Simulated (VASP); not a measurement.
Set up this calculation in VASP 6.6.1, as the native input.

| Quantity | Value |
| --- | --- |
| Task | relaxation of the atoms |
| Functional | LDA |
| Potentials or basis | VASP PAW LDA potentials, release 64 (Al, Ga_d, N) |
| Cutoff | 520 eV |
| k mesh | 8 × 8 × 6 |
| Occupations | gaussian, width 0.05 eV |
| Spin | no spin polarisation |
| Dipole correction | no |
| Further INCAR settings | ALGO = Normal; EDIFF = 1e-06; IBRION = 2; EDIFFG = -0.01; NSW = 50 |

The structure of AlGaN2 lies in POSCAR:

```
AlGaN2
1.0
    2.9393042840      0.0000000000      0.0000000000
    0.0000000000      2.9393042840      0.0000000000
    0.0000000000      0.0000000000      4.5303496930
Al Ga N
1 1 2
Direct
    0.5000000000      0.5000000000      0.5000000000
    0.0000000000      0.0000000000      0.0000000000
    0.5000000000      0.0000000000      0.7400738390
    0.0000000000      0.5000000000      0.2599261610
```

The input as run:

INCAR

```
PREC = Accurate
ENCUT = 520
EDIFF = 1E-6
ISMEAR = 0
SIGMA = 0.05
LREAL = F
LASPH = T
NELM = 60
ALGO = Normal
ISIF = 2
LWAVE = F
LCHARG = F
GGA = CA
IBRION = 2
NSW = 50
EDIFFG = -0.01
```

KPOINTS

```
Automatic mesh
0
Gamma
  8 8 6
```

Potentials or basis: VASP PAW LDA potentials, release 64 (Al, Ga_d, N).

Launch:

```sh
$ cat potpaw_LDA.64/Al/POTCAR potpaw_LDA.64/Ga_d/POTCAR potpaw_LDA.64/N/POTCAR > POTCAR
$ mpirun -np 1 vasp_std > vasp.out
```

It gave:

The energy gained by relaxing is 0.1 meV/atom. The ionic steps are 3. The pressure after relaxing is 21.1 GPa. The band gap on the k mesh is 2.94 eV (least direct gap 3.51 eV).

It took 72 s on 1 thread of Intel(R) Xeon(R) Platinum 8259CL CPU @ 2.50GHz (Skylake/Cascade Lake) (shared host), peak memory 0.17 GiB.
